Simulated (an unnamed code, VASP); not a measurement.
## One calculation of NiO2, two programs

```
CELL_PARAMETERS angstrom
1.38688 0.80071 5.10115
-1.38688 0.80071 5.10115
0.00000 -1.60143 5.10115
ATOMIC_POSITIONS crystal
Ni 0.00000 0.00000 0.00000
O 0.60521 0.60521 0.60521
O 0.39479 0.39479 0.39479
```

Alike in both runs: functional r2SCAN; k mesh 12 × 12 × 12; occupations gaussian, width 0.02 eV; no spin polarisation.

The unnamed code relaxed the structure, and its values are those at the end. VASP's run is a single point on that final structure, the one shown.

|  | VASP | unnamed code |
| --- | --- | --- |
| version | VASP 6.6.1 | unnamed code |
| potentials or method | VASP PAW PBE potentials, release 64 (Ni_sv_GW, O) | scalar-relativistic, plane waves, PAW |
| plane-wave cutoff (eV) | 770 | 500 |
| valence electrons in the cell | 30 | 30 |

|  | VASP | unnamed code | unnamed code less VASP |
| --- | --- | --- | --- |
| gap on the k mesh at the Fermi level (eV) | 1.60 | 1.62 | +0.022 |
| least direct gap on the mesh (eV) | 1.81 | 1.83 | +0.020 |
| pressure (GPa) | 0.6 | 0.0 | -0.62 |
| rms of the force components (eV/Å) | 0.028 | 0.000 | -0.0276 |

VASP's potentials were made for PBE, not for r2SCAN. With one functional, cell and mesh, what is left measures potentials, basis and numerics.

Cost of the runs:

|  | unnamed code | VASP |
| --- | --- | --- |
| wall time | 16 min | not given |
| run on | 1 thread | 1 core |
| processor | Arm Neoverse N1 | Intel Xeon Platinum 8259CL (Skylake/Cascade Lake) |
| launch command | `dft run input.yaml --threads 1 --pin off --max-ram 2560MiB --backend cpu --events-out ev --progress --plain --runs-dir out` | `mpirun -np 1 vasp_std > vasp.out` |

Each time is that of a single run on a host shared with other jobs, which can slow it. The unnamed code's time covers its whole relaxation, of 20 steps. The unnamed code was a development build.
